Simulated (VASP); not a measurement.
Wanted: the native input for a VASP 6.6.1 run.

```yaml
Task: single point
Functional: PBE
Potentials_or_basis: VASP PAW PBE potentials, release 64 (Sc_sv, Tl_d, Pt, N)
Cutoff: 600 eV
k_mesh: 3 × 3 × 2
Occupations: gaussian, width 0.15 eV
Spin: no spin polarisation
Dipole_correction: no
Further_INCAR_settings: ALGO = Normal; EDIFF = 1e-06; NBANDS = 40
```

The structure of ScTl2PtN3 lies in POSCAR:

```
ScTl2PtN3
1.0
    4.0362350144      0.0000000000      0.0000000000
    0.0000000000      4.0362350144      0.0000000000
    0.0000000000      0.0000000000      9.9351158884
Sc Tl Pt N
1 2 1 3
Direct
    0.5000000000      0.5000000000      0.0000000000
    0.5000000000      0.5000000000      0.2923918826
    0.5000000000      0.5000000000      0.7076081174
    0.0000000000      0.0000000000      0.0000000000
    0.0000000000      0.0000000000      0.4448465716
    0.0000000000      0.0000000000      0.5551534284
    0.5000000000      0.5000000000      0.5000000000
```

The cell was generated, and may not be a known phase.

One way to write it, as run:

INCAR

```
SYSTEM = ScTl2PtN3
PREC = Accurate
ENCUT = 600
EDIFF = 1E-6
ISMEAR = 0
SIGMA = 0.15
LREAL = .FALSE.
LASPH = .TRUE.
NELM = 120
ALGO = Normal
ISIF = 2
LWAVE = .FALSE.
LCHARG = .FALSE.
GGA = PE
NBANDS = 40
GGA_COMPAT = .FALSE.
```

KPOINTS

```
regular mesh
0
G
  3 3 2
  0 0 0
```

Potentials or basis: VASP PAW PBE potentials, release 64 (Sc_sv, Tl_d, Pt, N).

Run with:

```bash
$ cat potpaw_PBE.64/Sc_sv/POTCAR potpaw_PBE.64/Tl_d/POTCAR potpaw_PBE.64/Pt/POTCAR potpaw_PBE.64/N/POTCAR > POTCAR
$ mpirun -np 1 vasp_std > vasp.out
```

Results of the run:

```json
{"Pressure": "0.6 GPa", "Largest force": "1.790 eV/Å", "Band gap on the k mesh": "0.10 eV (least direct gap 0.47 eV)"}
```

Caveat: the k points lie up to 0.52 Å⁻¹ apart; the standard files for N, O and F lose accuracy on very short bonds; spin-orbit coupling is left out, which moves the levels of the heavy elements; forces of over 1 eV/Å act on the atoms, so gaps and moduli don't describe the material at rest.

Wall time 65 s on 1 thread of Intel(R) Xeon(R) Processor (Emerald Rapids), on a shared host, peak memory 0.3 GiB.
